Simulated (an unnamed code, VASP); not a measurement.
## Ga2SbP in VASP and in the unnamed code

```
P Sb Ga
1.0
     4.08552    0.00000    0.00000
    -2.04276    3.53816    0.00000
     0.00000    0.00000    6.75733
P Sb Ga
1 1 2
Direct
  0.66667 0.33333 0.99923
  0.33333 0.66667 0.49738
  0.66667 0.33333 0.64880
  0.33333 0.66667 0.10459
```

Alike in both runs: task single point; functional r2SCAN; k mesh 12 × 12 × 4; occupations fermi-dirac, width 0.02 eV; no spin polarisation.

```csv
,VASP,unnamed code
version,VASP 6.6.1,unnamed code
potentials or method,"VASP PAW PBE potentials, release 64 (P, Sb, Ga_d)","plane waves, PAW"
plane-wave cutoff (eV),550,500
valence electrons in the cell,36,46
```

```tsv
	VASP	unnamed code	unnamed code less VASP
pressure (GPa)	0.0	-0.1	-0.08
traceless stress, the component that is largest in VASP (GPa)	0.12	0.14	+0.018
rms of the force components (eV/Å)	0.007	0.011	+0.0039
```

VASP's potentials were made for PBE, not for r2SCAN. Atom by atom the forces differ by 0.005 eV/Å (rms over components). VASP's potentials hold 36 valence electrons a cell and the unnamed code's 46, so a difference there can come from the potentials and not from the codes.

Neither program's run includes spin-orbit coupling.

Cost of the runs:

|  | VASP | unnamed code |
| --- | --- | --- |
| wall time | not given | 52 s |
| run on | 1 core | 2 threads |
| processor | Intel Xeon 8259CL | not recorded |
| launch command | `mpirun -np 1 vasp_std > vasp.out` | `dft run input.yaml --threads 2 --pin off --max-ram 2211MiB --backend cpu --events-out ev --progress --plain --runs-dir out` |

Each time is that of a single run on a shared host, so it is rough. A time includes anything else that the run computed. The unnamed code was a development build. These times show the scale of the cost.
